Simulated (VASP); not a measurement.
# Li (Pm-3m) in VASP: a series of runs

Runs on Li. Level: r2SCAN. Tasks: single point.

Everything below comes from runs of VASP 6.6.1. Logs are shortened: lines on timing, memory, paths and dates and some standing lists are left out, and cuts for length are marked.

## Step 1: The cell of the first run

The structure is cubic, space group Pm-3m (No. 221). Conventional cell: a = 2.837 Å, b = 2.837 Å, c = 2.837 Å, α = 90.00°, β = 90.00°, γ = 90.00°. Li (site symmetry m-3m) has 6 Li at 2.84 Å within 3.7 Å.

This isn't the form of Li at room conditions, which is bcc.

## Step 2: Single point, r2SCAN (22.83 Å³/atom)

POSCAR

```
Li
1.0
    2.8368577295      0.0000000000      0.0000000000
    0.0000000000      2.8368577295      0.0000000000
    0.0000000000      0.0000000000      2.8368577295
Li
1
Direct
    0.0000000000      0.0000000000      0.0000000000
```

INCAR.step1

```
PREC     = Accurate       # precision mode
ENCUT    = 520            # plane-wave cutoff, eV
ISMEAR   = -1             # smearing method
SIGMA    = 0.1            # smearing width, eV
LREAL    = False          # projectors in reciprocal space
LASPH    = True           # aspherical terms in the spheres
NELM     = 60             # most SCF steps
NBANDS   = 8              # bands
GGA      = PE             # functional
ALGO     = Normal         # electronic algorithm
EDIFF    = 1E-4           # SCF threshold, eV
LWAVE    = True           # write WAVECAR
LCHARG   = False          # write CHGCAR
```

INCAR.step2

```
PREC     = Accurate       # precision mode
ENCUT    = 520            # plane-wave cutoff, eV
EDIFF    = 1E-6           # SCF threshold, eV
ISMEAR   = -1             # smearing method
SIGMA    = 0.1            # smearing width, eV
LREAL    = False          # projectors in reciprocal space
LASPH    = True           # aspherical terms in the spheres
NELM     = 60             # most SCF steps
ALGO     = Normal         # electronic algorithm
ISIF     = 2              # what is computed and relaxed
LWAVE    = False          # write WAVECAR
LCHARG   = False          # write CHGCAR
METAGGA  = R2SCAN         # meta-GGA
LMIXTAU  = True         
NBANDS   = 8              # bands
ISTART   = 1
```

KPOINTS

```
Automatic mesh
0
Gamma
  13 13 13
```

Potentials or basis: VASP PAW PBE potentials, release 64 (Li_sv).

On the command line:

```console
> cat potpaw_PBE.64/Li_sv/POTCAR > POTCAR
> cp INCAR.step1 INCAR
> mpirun -np 1 vasp_std > vasp.out
> cp INCAR.step2 INCAR
> mpirun -np 1 vasp_std > vasp.out
```

OUTCAR:

```text
PREC = Accurate
   ENCUT = 520
   EDIFF = 1E-6
   ISMEAR = -1
   LREAL = False
   LASPH = True
   NELM = 60
   ISIF = 2
   METAGGA = R2SCAN
   ISTART = 1

 ion  position               nearest neighbor table
   1  0.000  0.000  0.000-

  LATTYP: Found a simple cubic cell.
 ALAT       =     2.8368577295

  Lattice vectors:

 A1 = (   2.8368577295,   0.0000000000,   0.0000000000)
 A2 = (   0.0000000000,   2.8368577295,   0.0000000000)
 A3 = (   0.0000000000,   0.0000000000,   2.8368577295)

Analysis of symmetry for initial positions (statically):
=====================================================================
 Subroutine PRICEL returns:
 Original cell was already a primitive cell.

 Routine SETGRP: Setting up the symmetry group for a
 simple cubic supercell.

 Subroutine GETGRP returns: Found 48 space group operations
 (whereof 48 operations were pure point group operations)
 out of a pool of 48 trial point group operations.

The static configuration has the point symmetry O_h .

Analysis of symmetry for dynamics (positions and initial velocities):
=====================================================================
 Subroutine PRICEL returns:
 Original cell was already a primitive cell.

 Routine SETGRP: Setting up the symmetry group for a
 simple cubic supercell.

 Subroutine GETGRP returns: Found 48 space group operations
 (whereof 48 operations were pure point group operations)
 out of a pool of 48 trial point group operations.

The dynamic configuration has the point symmetry O_h .

 Subroutine INISYM returns: Found 48 space group operations
 (whereof 48 operations are pure point group operations),
 and found     1 'primitive' translations

----------------------------------------------------------------------------------------

                                     Primitive cell

  volume of cell :      22.8304

  direct lattice vectors                    reciprocal lattice vectors
     2.836857730  0.000000000  0.000000000     0.352502697  0.000000000  0.000000000
     0.000000000  2.836857730  0.000000000     0.000000000  0.352502697  0.000000000
     0.000000000  0.000000000  2.836857730     0.000000000  0.000000000  0.352502697

  length of vectors
     2.836857730  2.836857730  2.836857730     0.352502697  0.352502697  0.352502697

  position of ions in fractional coordinates (direct lattice)
     0.000000000  0.000000000  0.000000000

  ion indices of the primitive-cell ions
   primitive index   ion index
                 1           1

----------------------------------------------------------------------------------------

 KPOINTS: Automatic mesh

Automatic generation of k-mesh.
 Grid dimensions read from file:
 generate k-points for:   13   13   13

 Generating k-lattice:

  Cartesian coordinates                     Fractional coordinates (reciprocal lattice)
     0.027115592  0.000000000  0.000000000     0.076923077  0.000000000  0.000000000
     0.000000000  0.027115592  0.000000000     0.000000000  0.076923077  0.000000000
     0.000000000  0.000000000  0.027115592     0.000000000  0.000000000  0.076923077

  Length of vectors
     0.027115592  0.027115592  0.027115592

  Shift w.r.t. Gamma in fractional coordinates (k-lattice)
     0.000000000  0.000000000  0.000000000

 Subroutine IBZKPT returns following result:
 ===========================================

 Found     84 irreducible k-points:

 Following reciprocal coordinates:
            Coordinates               Weight
  0.000000  0.000000  0.000000      1.000000
  0.076923  0.000000  0.000000      6.000000
  0.153846  0.000000  0.000000      6.000000
  0.230769  0.000000  0.000000      6.000000
  0.307692  0.000000  0.000000      6.000000
  0.384615  0.000000  0.000000      6.000000
[... 16 lines left out ...]
  0.307692  0.307692  0.000000     12.000000
  0.384615  0.307692  0.000000     24.000000
 [... further k-points ...]
   k-points           NKPTS =     84   k-points in BZ     NKDIM =     84   number of bands    NBANDS=      8
   number of dos      NEDOS =    301   number of ions     NIONS =      1
   total plane-waves  NPLWV =  13824
   dimension x,y,z NGX =    24 NGY =   24 NGZ =   24
   dimension x,y,z NGXF=    48 NGYF=   48 NGZF=   48
   ions per type =               1
   NGX,Y,Z   is equivalent  to a cutoff of  14.06, 14.06, 14.06 a.u.
   NGXF,Y,Z  is equivalent  to a cutoff of  28.13, 28.13, 28.13 a.u.
 SYSTEM =  unknown system
   PREC   = accura    normal or accurate (medium, high low for compatibility)
   ISTART =      1    job   : 0-new  1-cont  2-samecut
   ICHARG =      0    charge: 1-file 2-atom 10-const
   ISPIN  =      1    spin polarized calculation?
   LNONCOLLINEAR =      F non collinear calculations
   LSORBIT =      F    spin-orbit coupling
   LASPH  =      T    aspherical Exc in radial PAW
   ENCUT  =  520.0 eV  38.22 Ry    6.18 a.u.   5.27  5.27  5.27*2*pi/ulx,y,z
   NELM   =     60;   NELMIN=  2; NELMDL=  0     # of ELM steps
   EDIFF  = 0.1E-05   stopping-criterion for ELM
   LREAL  =      F    real-space projection
   EDIFFG = 0.1E-04   stopping-criterion for IOM
   NSW    =      0    number of steps for IOM
   IBRION =     -1    ionic relax: 0-MD 1-quasi-New 2-CG
   NFREE  =      0    steps in history (QN), initial steepest desc. (CG)
   ISIF   =      2    stress and relaxation
   ISYM   =      2    0-nonsym 1-usesym 2-fastsym
   POTIM  = 0.5000    time-step for ionic-motion
   TEBEG  =    0.0;   TEEND  =   0.0 temperature during run
   PSTRESS=    0.0 pullay stress
   NELECT =       3.0000    total number of electrons
   NUPDOWN=      -1.0000    fix difference up-down
   EMIN   =  10.00;   EMAX   =-10.00  energy-range for DOS
   EFERMI =   0.00;   METHOD = LEGACY
   ISMEAR =    -1;   SIGMA  =   0.10  broadening in eV -4-tet -1-fermi 0-gaus
   EFERMI_NEDOS =   21; number of points for ismear=-14 and -15
   IALGO  =     38    algorithm
   IMIX   =      4    mixing-type and parameters
     AMIX     =   0.40;   BMIX     =  1.00
     AMIX_MAG =   1.60;   BMIX_MAG =  1.00
  volume/ion in A,a.u.               =      22.83       154.07
  Fermi-wavevector in a.u.,A,eV,Ry     =   0.832296  1.572811  9.424977  0.692716
  Thomas-Fermi vector in A             =   1.945328
   LORBIT       =      0    0 simple, 1 ext, 2 COOP (PROOUT), +10 PAW based schemes
   METAGGA = R2SCAN    functional components
   LHFCALC =     F    Hartree Fock is set to
   AEXX    =    0.0000 exact exchange contribution
   IVDW    =     0    specifies the selected vdW correction
   LEPSILON=     F    determine dielectric tensor
   LRPA    =     F    only Hartree local field effects (RPA)
 non-spin polarized calculation
  energy-cutoff  :      520.00
  volume of cell :       22.83
 maximum number of plane-waves:       627
 NGX is ok and might be reduce to    24

 number of electron       2.9999996 magnetization

 Free energy of the ion-electron system (eV)
  ---------------------------------------------------
  ext. energy  EPLUGINS =         0.00000000
  ---------------------------------------------------
  free energy    TOTEN  =        -2.26597645 eV

  energy without entropy =       -2.25484894  energy(sigma->0) =       -2.26041270

 E-fermi :   0.3229     XC(G=0):  -7.1361

 val. band max:        0.1908398027   @ k =   0.3846   0.2308   0.1538
 cond. band min:       0.4117330599   @ k =   0.4615   0.1538   0.1538
 fundamental gap:      0.2208932572
 Fermi energy:         0.3228995471

 k-point     1 :       0.0000    0.0000    0.0000
  band No.  band energies     occupation
      1     -48.3012      2.00000
      2      -3.2910      2.00000
      3      12.5582      0.00000
      4      12.5582      0.00000
      5      12.5582      0.00000
      6      14.4326      0.00000
      7      14.4326      0.00000
      8      20.9492      0.00000

 k-point     2 :       0.0769    0.0000    0.0000
  band No.  band energies     occupation
      1     -48.3004      2.00000
      2      -3.1996      2.00000
      3      10.9048      0.00000
      4      12.6644      0.00000
      5      12.6644      0.00000
      6      14.5487      0.00000
      7      16.1892      0.00000
      8      20.9439      0.00000

 k-point     3 :       0.1538    0.0000    0.0000
  band No.  band energies     occupation
      1     -48.2982      2.00000
      2      -2.9268      2.00000
      3       8.7479      0.00000
      4      12.9799      0.00000
      5      12.9799      0.00000
      6      14.8960      0.00000
      7      18.3747      0.00000
      8      21.1987      0.00000

 k-point     4 :       0.2308    0.0000    0.0000
  band No.  band energies     occupation
      1     -48.2950      2.00000
      2      -2.4777      2.00000
      3       6.7460      0.00000
      4      13.4932      0.00000
      5      13.4932      0.00000
      6      15.4708      0.00000
      7      19.2412      0.00000
      8      22.7372      0.00000

 k-point     5 :       0.3077    0.0000    0.0000
  band No.  band energies     occupation
      1     -48.2914      2.00000
      2      -1.8672      2.00000
      3       4.9628      0.00000
      4      14.1762      0.00000
      5      14.1762      0.00000
      6      16.2627      0.00000
      7      19.1394      0.00000
      8      22.9364      0.00000
[... 177 lines left out ...]
 k-point    22 :       0.4615    0.2308    0.0000
  band No.  band energies     occupation
      1     -48.2809      2.00000
      2       0.5179      0.24902
      3       2.8945      0.00000
      4      10.9683      0.00000
      5      12.2124      0.00000
      6      16.4311      0.00000
      7      20.7023      0.00000
      8      21.2157      0.00000

 k-point    23 :       0.3077    0.3077    0.0000
  band No.  band energies     occupation
      1     -48.2819      2.00000
      2      -0.3353      1.99723
      3       5.0285      0.00000
      4       8.4411      0.00000
      5      13.3790      0.00000
      6      15.7453      0.00000
      7      20.6029      0.00000
      8      24.0284      0.00000

 k-point    24 :       0.3846    0.3077    0.0000
  band No.  band energies     occupation
      1     -48.2792      2.00000
      2       0.4691      0.37638
      3       4.1760      0.00000
      4       8.5418      0.00000
      5      11.8069      0.00000
      6      16.4741      0.00000
      7      21.1171      0.00000
      8      22.9543      0.00000

 [... further k-points ...]

------------------------ aborting loop because EDIFF is reached ----------------------------------------

  FORCE on cell =-STRESS in cart. coord.  units (eV):
  Direction    XX          YY          ZZ          XY          YZ          ZX
  --------------------------------------------------------------------------------------
  -------------------------------------------------------------------------------------
  Total       -0.1296338     -0.1296338     -0.1296338      0.0000000      0.0000000      0.0000000
  in kB       -9.0973731     -9.0973731     -9.0973731      0.0000000      0.0000000      0.0000000
  external PRESSURE =      -9.0973731 kB  Pullay stress =       0.0000000 kB

 VOLUME and BASIS-vectors are now :
 -----------------------------------------------------------------------------
  energy-cutoff  :      520.00
  volume of cell :       22.83
      direct lattice vectors                 reciprocal lattice vectors
     2.836857730  0.000000000  0.000000000     0.352502697  0.000000000  0.000000000
     0.000000000  2.836857730  0.000000000     0.000000000  0.352502697  0.000000000
     0.000000000  0.000000000  2.836857730     0.000000000  0.000000000  0.352502697

 POSITION                                       TOTAL-FORCE (eV/Angst)
 -----------------------------------------------------------------------------------
      0.00000      0.00000      0.00000         0.000000      0.000000      0.000000
 -----------------------------------------------------------------------------------
    total drift:                                0.000000     -0.000000      0.000000

  FREE ENERGIE OF THE ION-ELECTRON SYSTEM (eV)
  ---------------------------------------------------
  free  energy   TOTEN  =        -2.2659764520 eV

  energy  without entropy=       -2.2548489420  energy(sigma->0) =       -2.26041270
```

Wall time 39 s (1 thread of Intel Xeon 8481C, shared host); peak memory 0.14 GiB.

Results:

```yaml
Free_energy: -2.2660 eV
Band_gap_on_the_k_mesh: zero (an odd number of electrons rules out a gap without spin polarisation)
```

Caveat: the cutoff is under 1.25 times the usual one of these potentials, so pressure, stress and relaxed cells hold a basis-set (Pulay) error; the PAW data sets were made with another functional, which shifts forces and pressure a little.

## Step 3: Single point, r2SCAN (18.60 Å³/atom)

This run uses another cell than the first one, of 18.60 Å³/atom.

POSCAR

```
Li
1.0
    2.6496623112      0.0000000000      0.0000000000
    0.0000000000      2.6496623112      0.0000000000
    0.0000000000      0.0000000000      2.6496623112
Li
1
Direct
    0.0000000000      0.0000000000      0.0000000000
```

INCAR.step1

```
SYSTEM = Li
PREC = Accurate
ENCUT = 520
ISMEAR = -1
SIGMA = 0.1
LREAL = .False.
LASPH = .True.
NELM = 60
NBANDS = 8
GGA = PE
ALGO = Normal
EDIFF = 1E-4
LWAVE = .True.
LCHARG = .False.
```

INCAR.step2

```
SYSTEM = Li
PREC = Accurate
ENCUT = 520
EDIFF = 1E-7
ISMEAR = -1
SIGMA = 0.1
LREAL = .False.
LASPH = .True.
NELM = 60
ALGO = Normal
ISIF = 2
LWAVE = .False.
LCHARG = .False.
METAGGA = R2SCAN
LMIXTAU = .True.
NBANDS = 8
ISTART = 1
```

KPOINTS

```
Automatic mesh
0
Gamma
  13 13 13
  0 0 0
```

Potentials or basis: VASP PAW PBE potentials, release 64 (Li_sv).

On the command line:

```console
> cat potpaw_PBE.64/Li_sv/POTCAR > POTCAR
> cp INCAR.step1 INCAR
> mpirun -np 1 vasp_std > vasp.out
> cp INCAR.step2 INCAR
> mpirun -np 1 vasp_std > vasp.out
```

It took 20 s on 1 thread of Intel Xeon 8481C, shared host; peak memory 0.13 GiB.

The run converged. Its results:

| Item | Value |
| --- | --- |
| Free energy | -2.2575 eV |
| Band gap on the k mesh | zero (an odd number of electrons rules out a gap without spin polarisation) |

Levels at points of the mesh, in eV from the Fermi level:
| k point | band 1 | band 2 | band 3 | band 4 | band 5 | band 6 |
| --- | --- | --- | --- | --- | --- | --- |
| (0.00, 0.00, 0.00) | -48.21 | -3.92 | 13.99 | 13.99 | 13.99 | 16.03 |

Caveat: the cutoff is under 1.25 times the usual one of these potentials, so pressure, stress and relaxed cells hold a basis-set (Pulay) error; the PAW data sets were made with another functional, which shifts forces and pressure a little.

## Step 4: Single point, r2SCAN (19.45 Å³/atom)

This run uses another cell than the first one, of 19.45 Å³/atom.

POSCAR

```
Li
1.0
    2.6892153412      0.0000000000      0.0000000000
    0.0000000000      2.6892153412      0.0000000000
    0.0000000000      0.0000000000      2.6892153412
Li
1
Direct
    0.0000000000      0.0000000000      0.0000000000
```

INCAR.step1

```
SYSTEM = Li
PREC = Accurate ; ENCUT = 520
ISMEAR = -1 ; SIGMA = 0.1
LREAL = .FALSE. ; LASPH = .TRUE.
NELM = 60 ; NBANDS = 8
GGA = PE ; ALGO = Normal
EDIFF = 1E-4 ; LWAVE = .TRUE.
LCHARG = .FALSE.
```

INCAR.step2

```
SYSTEM = Li
PREC = Accurate ; ENCUT = 520
EDIFF = 1E-7 ; ISMEAR = -1
SIGMA = 0.1 ; LREAL = .FALSE.
LASPH = .TRUE. ; NELM = 60
ALGO = Normal ; ISIF = 2
LWAVE = .FALSE. ; LCHARG = .FALSE.
METAGGA = R2SCAN ; LMIXTAU = .TRUE.
NBANDS = 8 ; ISTART = 1
```

KPOINTS

```
regular mesh
0
G
  13 13 13
  0 0 0
```

On the command line:

```console
> cat potpaw_PBE.64/Li_sv/POTCAR > POTCAR
> cp INCAR.step1 INCAR
> mpirun -np 1 vasp_std > vasp.out
> cp INCAR.step2 INCAR
> mpirun -np 1 vasp_std > vasp.out
```

Run time: 27 s. Hardware: 1 thread of Intel Xeon 8481C, shared host; peak memory 0.12 GiB.

The run converged. Its results:

- Free energy: -2.2669 eV
- Band gap on the k mesh: zero (an odd number of electrons rules out a gap without spin polarisation)

Levels at points of the mesh, in eV from the Fermi level:
```
           k point  band 1  band 2  band 3  band 4  band 5  band 6
(0.00, 0.00, 0.00)  -48.27   -3.87   13.59   13.59   13.59   15.60
```

Caveat: the cutoff is under 1.25 times the usual one of these potentials, so pressure, stress and relaxed cells hold a basis-set (Pulay) error; the PAW data sets were made with another functional, which shifts forces and pressure a little.

## Step 5: Overview

| cell | gap on the mesh (eV) |
| --- | --- |
| a = 2.837 Å, 1 atom | none |
| a = 2.650 Å, 1 atom | none |
| a = 2.689 Å, 1 atom | none |

Alike in all rows: task single point; level r2SCAN; potentials or basis VASP PAW PBE potentials, release 64 (Li_sv); no spin polarisation; k mesh 13 × 13 × 13; cutoff (eV) 520; smearing fermi-dirac 0.1 eV.

Caveats: the cutoff is under 1.25 times the usual one of these potentials, so pressure, stress and relaxed cells hold a basis-set (Pulay) error; the PAW data sets were made with another functional, which shifts forces and pressure a little.

Absolute energies hang on the potentials; compare differences alone.

The gap in the log of VASP goes by the Fermi energy; the results here count the filled bands.